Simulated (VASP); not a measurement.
# InAs (lda) (Imm2) in VASP: further runs, part 2 of 2

VASP 6.6.1.

### Step 4. Single point, LDA (strained cell)

File INCAR:

```
ALGO     = Normal         # electronic algorithm
EDIFF    = 1E-6           # SCF threshold, eV
ENCUT    = 500            # plane-wave cutoff, eV
GGA_COMPAT= F            
ISIF     = 2              # what is computed and relaxed
ISMEAR   = 0              # smearing method
LASPH    = T              # aspherical terms in the spheres
LCHARG   = T              # write CHGCAR
LELF     = T              # ELF
LREAL    = F              # projectors in reciprocal space
LVHAR    = T            
LWAVE    = F              # write WAVECAR
NBANDS   = 16             # bands
NELM     = 120            # most SCF steps
PREC     = Accurate       # precision mode
SIGMA    = 0.1            # smearing width, eV
```

File KPOINTS:

```
k-points
0
Gamma
  10 10 10
```

File POSCAR:

```
InAs
1.0
    0.0154065335      3.0279360067      2.9961260417
    3.0279360067      0.0154065335      2.9961260417
    3.0433425402      3.0433425402      0.0000000000
In As
1 1
Direct
    0.0008783777      0.0008783777     -0.0008783777
    0.2491216223      0.2491216223      0.2508783777
```

Potentials or basis: VASP PAW LDA potentials, release 64 (In_d, As).

Launch:

```console
cat potpaw_LDA.64/In_d/POTCAR potpaw_LDA.64/As/POTCAR > POTCAR
mpirun -np 1 vasp_std > vasp.out
```

OUTCAR:

```text
EDIFF = 1E-6
   ENCUT = 500
   ISIF = 2
   ISMEAR = 0
   LASPH = T
   LREAL = F
   NELM = 120
   PREC = Accurate

 ion  position               nearest neighbor table
   1  0.001  0.001  0.999-   2 2.61   2 2.61   2 2.62   2 2.62
   2  0.249  0.249  0.251-   1 2.61   1 2.61   1 2.62   1 2.62

  LATTYP: Found a body centered orthorhombic cell.
 ALAT       =     4.2603600380
 B/A-ratio  =     1.0102283039
 C/A-ratio  =     1.4065130716

  Lattice vectors:

 A1 = (   3.0279360067,   0.0154065335,  -2.9961260417)
 A2 = (  -3.0279360067,  -0.0154065335,  -2.9961260417)
 A3 = (   0.0154065335,   3.0279360067,   2.9961260417)

Analysis of symmetry for initial positions (statically):
=====================================================================
 Subroutine PRICEL returns:
 Original cell was already a primitive cell.

 Routine SETGRP: Setting up the symmetry group for a
 body centered orthorhombic supercell.

 Subroutine GETGRP returns: Found  4 space group operations
 (whereof  4 operations were pure point group operations)
 out of a pool of  8 trial point group operations.

The static configuration has the point symmetry C_2v.

Analysis of symmetry for dynamics (positions and initial velocities):
=====================================================================
 Subroutine PRICEL returns:
 Original cell was already a primitive cell.

 Routine SETGRP: Setting up the symmetry group for a
 body centered orthorhombic supercell.

 Subroutine GETGRP returns: Found  4 space group operations
 (whereof  4 operations were pure point group operations)
 out of a pool of  8 trial point group operations.

The dynamic configuration has the point symmetry C_2v.

 Subroutine INISYM returns: Found  4 space group operations
 (whereof  4 operations are pure point group operations),
 and found     1 'primitive' translations

----------------------------------------------------------------------------------------

                                     Primitive cell

  volume of cell :      54.9379

  direct lattice vectors                    reciprocal lattice vectors
     0.015406533  3.027936007  2.996126042    -0.165973480  0.165973480  0.166882165
     3.027936007  0.015406533  2.996126042     0.165973480 -0.165973480  0.166882165
     3.043342540  3.043342540  0.000000000     0.164293041  0.164293041 -0.166882165

  length of vectors
     4.259742372  4.259742372  4.303936295     0.288000085  0.288000085  0.286066537

  position of ions in fractional coordinates (direct lattice)
     0.000878378  0.000878378  0.999121622
     0.249121622  0.249121622  0.250878378

  ion indices of the primitive-cell ions
   primitive index   ion index
                 1           1
                 2           2

----------------------------------------------------------------------------------------

 KPOINTS: k-points

Automatic generation of k-mesh.
 Grid dimensions read from file:
 generate k-points for:   10   10   10

 Generating k-lattice:

  Cartesian coordinates                     Fractional coordinates (reciprocal lattice)
    -0.016597348  0.016597348  0.016688216     0.100000000  0.000000000  0.000000000
     0.016597348 -0.016597348  0.016688216     0.000000000  0.100000000  0.000000000
     0.016429304  0.016429304 -0.016688216     0.000000000  0.000000000  0.100000000

  Length of vectors
     0.028800009  0.028800009  0.028606654

  Shift w.r.t. Gamma in fractional coordinates (k-lattice)
     0.000000000  0.000000000  0.000000000

 Subroutine IBZKPT returns following result:
 ===========================================

 Found    171 irreducible k-points:

 Following reciprocal coordinates:
            Coordinates               Weight
  0.000000  0.000000  0.000000      1.000000
  0.100000 -0.000000  0.000000      4.000000
  0.200000 -0.000000  0.000000      4.000000
  0.300000 -0.000000  0.000000      4.000000
  0.400000  0.000000  0.000000      4.000000
  0.500000  0.000000  0.000000      2.000000
[... 16 lines left out ...]
  0.300000  0.300000  0.000000      2.000000
  0.400000  0.300000  0.000000      4.000000
 [... further k-points ...]
   k-points           NKPTS =    171   k-points in BZ     NKDIM =    171   number of bands    NBANDS=     16
   number of dos      NEDOS =    301   number of ions     NIONS =      2
   total plane-waves  NPLWV =  32768
   dimension x,y,z NGX =    32 NGY =   32 NGZ =   32
   dimension x,y,z NGXF=    64 NGYF=   64 NGZF=   64
   ions per type =               1   1
   NGX,Y,Z   is equivalent  to a cutoff of  12.49, 12.49, 12.36 a.u.
   NGXF,Y,Z  is equivalent  to a cutoff of  24.98, 24.98, 24.72 a.u.
 SYSTEM =  unknown system
   PREC   = accura    normal or accurate (medium, high low for compatibility)
   ISTART =      0    job   : 0-new  1-cont  2-samecut
   ICHARG =      2    charge: 1-file 2-atom 10-const
   ISPIN  =      1    spin polarized calculation?
   LNONCOLLINEAR =      F non collinear calculations
   LSORBIT =      F    spin-orbit coupling
   LASPH  =      T    aspherical Exc in radial PAW
   ENCUT  =  500.0 eV  36.75 Ry    6.06 a.u.   7.77  7.77  7.85*2*pi/ulx,y,z
   NELM   =    120;   NELMIN=  2; NELMDL= -5     # of ELM steps
   EDIFF  = 0.1E-05   stopping-criterion for ELM
   LREAL  =      F    real-space projection
   EDIFFG = 0.1E-04   stopping-criterion for IOM
   NSW    =      0    number of steps for IOM
   IBRION =     -1    ionic relax: 0-MD 1-quasi-New 2-CG
   NFREE  =      0    steps in history (QN), initial steepest desc. (CG)
   ISIF   =      2    stress and relaxation
   ISYM   =      2    0-nonsym 1-usesym 2-fastsym
   POTIM  = 0.5000    time-step for ionic-motion
   TEBEG  =    0.0;   TEEND  =   0.0 temperature during run
   PSTRESS=    0.0 pullay stress
   NELECT =      18.0000    total number of electrons
   NUPDOWN=      -1.0000    fix difference up-down
   EMIN   =  10.00;   EMAX   =-10.00  energy-range for DOS
   EFERMI =   0.00;   METHOD = LEGACY
   ISMEAR =     0;   SIGMA  =   0.10  broadening in eV -4-tet -1-fermi 0-gaus
   EFERMI_NEDOS =   21; number of points for ismear=-14 and -15
   IALGO  =     38    algorithm
   IMIX   =      4    mixing-type and parameters
     AMIX     =   0.40;   BMIX     =  1.00
     AMIX_MAG =   1.60;   BMIX_MAG =  1.00
  volume/ion in A,a.u.               =      27.47       185.37
  Fermi-wavevector in a.u.,A,eV,Ry     =   1.128604  2.132752 17.330381  1.273747
  Thomas-Fermi vector in A             =   2.265295
   LORBIT       =      0    0 simple, 1 ext, 2 COOP (PROOUT), +10 PAW based schemes
   GGA     = CA    functional components
   LHFCALC =     F    Hartree Fock is set to
   AEXX    =    0.0000 exact exchange contribution
   IVDW    =     0    specifies the selected vdW correction
   LEPSILON=     F    determine dielectric tensor
   LRPA    =     F    only Hartree local field effects (RPA)
 non-spin polarized calculation
 Gauss-broadening in eV      SIGMA  =   0.10
  energy-cutoff  :      500.00
  volume of cell :       54.94
 maximum number of plane-waves:      1409
   NGX = 15   NGY = 15   NGZ = 15

 number of electron      17.9999993 magnetization

 Free energy of the ion-electron system (eV)
  ---------------------------------------------------
  ext. energy  EPLUGINS =         0.00000000
  ---------------------------------------------------
  free energy    TOTEN  =        -9.02805168 eV

  energy without entropy =       -9.02785908  energy(sigma->0) =       -9.02795538

 E-fermi :   4.4493     XC(G=0):  -9.4390

 val. band max:        4.4349327007   @ k =   0.0000   0.0000   0.0000
 cond. band min:       5.1766913629   @ k =   0.5000   0.0000   0.0000
 fundamental gap:      0.7417586623
 Fermi energy:         4.4493417539

 k-point     1 :       0.0000    0.0000    0.0000
  band No.  band energies     occupation
      1      -9.9699      2.00000
      2      -9.9695      2.00000
      3      -9.9663      2.00000
      4      -9.8380      2.00000
      5      -9.8370      2.00000
      6      -7.5531      2.00000
[... 8 lines left out ...]
     15      14.0460      0.00000
     16      14.2198      0.00000
[... 419 lines left out ...]
 k-point    24 :       0.4000    0.3000    0.0000
  band No.  band energies     occupation
      1     -10.1257      2.00000
      2      -9.9079      2.00000
      3      -9.9033      2.00000
      4      -9.8673      2.00000
      5      -9.8183      2.00000
      6      -6.0529      2.00000
[... 8 lines left out ...]
     15      15.4793      0.00000
     16      16.4001      0.00000

 [... further k-points ...]
[... 5 lines left out ...]
  --------------------------------------------------------------------------------------
  -------------------------------------------------------------------------------------
  Total       -0.0800529     -0.0800529      0.0467612     -0.1301915      0.0000000      0.0000000
  in kB       -2.3346169     -2.3346169      1.3637151     -3.7968295      0.0000000      0.0000000
  external PRESSURE =      -1.1018396 kB  Pullay stress =       0.0000000 kB

 VOLUME and BASIS-vectors are now :
 -----------------------------------------------------------------------------
  energy-cutoff  :      500.00
  volume of cell :       54.94
      direct lattice vectors                 reciprocal lattice vectors
     0.015406533  3.027936007  2.996126042    -0.165973480  0.165973480  0.166882165
     3.027936007  0.015406533  2.996126042     0.165973480 -0.165973480  0.166882165
     3.043342540  3.043342540  0.000000000     0.164293041  0.164293041 -0.166882165

 POSITION                                       TOTAL-FORCE (eV/Angst)
 -----------------------------------------------------------------------------------
      3.04334      3.04334      0.00526         0.000000      0.000000      0.000786
      1.52167      1.52167      1.49280        -0.000000     -0.000000     -0.000786
 -----------------------------------------------------------------------------------
    total drift:                               -0.000000     -0.000000      0.000345

  FREE ENERGIE OF THE ION-ELECTRON SYSTEM (eV)
  ---------------------------------------------------
  free  energy   TOTEN  =        -9.0280516755 eV

  energy  without entropy=       -9.0278590793  energy(sigma->0) =       -9.02795538
```

It took 42 s on 1 thread of Intel Xeon 6975P-C (Granite Rapids), shared host; peak memory 0.26 GiB.

Results:

* Free energy: -9.0281 eV
* Pressure: -0.1 GPa

Stress tensor (GPa, compression positive):
```
-0.23 -0.38  0.00
-0.38 -0.23  0.00
 0.00  0.00  0.14
```

Caveat: the cell differs from its parent crystal (strained cell); spin-orbit coupling is left out, which moves the levels of the heavy elements.

### Step 5. Single point, LDA

File INCAR:

```
PREC     = Accurate       # precision mode
ENCUT    = 500            # plane-wave cutoff, eV
EDIFF    = 1E-6           # SCF threshold, eV
ISMEAR   = 0              # smearing method
SIGMA    = 0.01           # smearing width, eV
LREAL    = F              # projectors in reciprocal space
LASPH    = T              # aspherical terms in the spheres
NELM     = 120            # most SCF steps
ALGO     = Normal         # electronic algorithm
ISIF     = 2              # what is computed and relaxed
LWAVE    = F              # write WAVECAR
LCHARG   = F              # write CHGCAR
NBANDS   = 16             # bands
GGA_COMPAT= F
```

File KPOINTS:

```
regular mesh
0
Gamma
  10 10 10
```

POSCAR is that of step 4.

Launch:

```console
cat potpaw_LDA.64/In_d/POTCAR potpaw_LDA.64/As/POTCAR > POTCAR
mpirun -np 1 vasp_std > vasp.out
```

Run time: 38 s. Hardware: 1 thread of Intel Xeon 6975P-C (Granite Rapids), shared host; peak memory 0.27 GiB.

The run converged. Its results:

```yaml
Free_energy: -9.0279 eV
Pressure: -0.1 GPa
Band_gap_on_the_k_mesh: 0.02 eV, direct
```

Stress tensor (GPa, compression positive):
```
-0.23 -0.38  0.00
-0.38 -0.23  0.00
 0.00  0.00  0.13
```

Levels at points of the mesh, in eV from the valence-band top:
| k point | band 5 | band 6 | band 7 | band 8 | band 9 | band 10 | band 11 | band 12 | band 13 | band 14 |
| --- | --- | --- | --- | --- | --- | --- | --- | --- | --- | --- |
| (0.00, 0.00, 0.00) | -14.26 | -11.97 | -0.38 | -0.07 | 0.00 | 0.02 | 3.77 | 3.80 | 3.87 | 7.29 |
| (0.50, 0.00, 0.00) | -14.25 | -10.46 | -5.87 | -1.10 | -1.00 | 0.76 | 4.53 | 4.61 | 6.66 | 8.88 |
| (0.50, 0.50, 0.00) | -14.23 | -9.90 | -5.92 | -2.48 | -2.37 | 1.35 | 1.89 | 9.08 | 9.14 | 9.18 |
| (0.00, 0.00, 0.50) | -14.25 | -10.49 | -5.90 | -1.02 | -0.99 | 0.85 | 4.59 | 4.64 | 6.69 | 8.83 |
| (0.50, 0.00, 0.50) | -14.23 | -9.93 | -5.98 | -2.37 | -2.36 | 1.41 | 1.97 | 8.93 | 9.16 | 9.20 |

Caveat: spin-orbit coupling is left out, which moves the levels of the heavy elements.

### Step 6. The runs side by side

| cell | smearing | pressure (GPa) |
| --- | --- | --- |
| a = 4.264, b = 4.264, c = 4.304 Å, angles 59.7, 59.7, 59.8°, 2 atoms | gaussian 0.1 eV | -0.2 |
| a = 4.262, b = 4.262, c = 4.304 Å, angles 59.7, 59.7, 59.9°, 2 atoms | gaussian 0.1 eV | -0.1 |
| a = 4.260, b = 4.260, c = 4.304 Å, angles 59.7, 59.7, 60.0°, 2 atoms | gaussian 0.1 eV | -0.1 |
| a = 4.260, b = 4.260, c = 4.304 Å, angles 59.7, 59.7, 60.0°, 2 atoms | gaussian 0.01 eV | -0.1 |

Alike in all rows: task single point; level LDA; potentials or basis VASP PAW LDA potentials, release 64 (In_d, As); no spin polarisation; k mesh 10 × 10 × 10; cutoff (eV) 500.

Caveats: spin-orbit coupling is left out, which moves the levels of the heavy elements.

Total energies depend on the potentials used, so only differences within one code and one set of settings carry meaning.
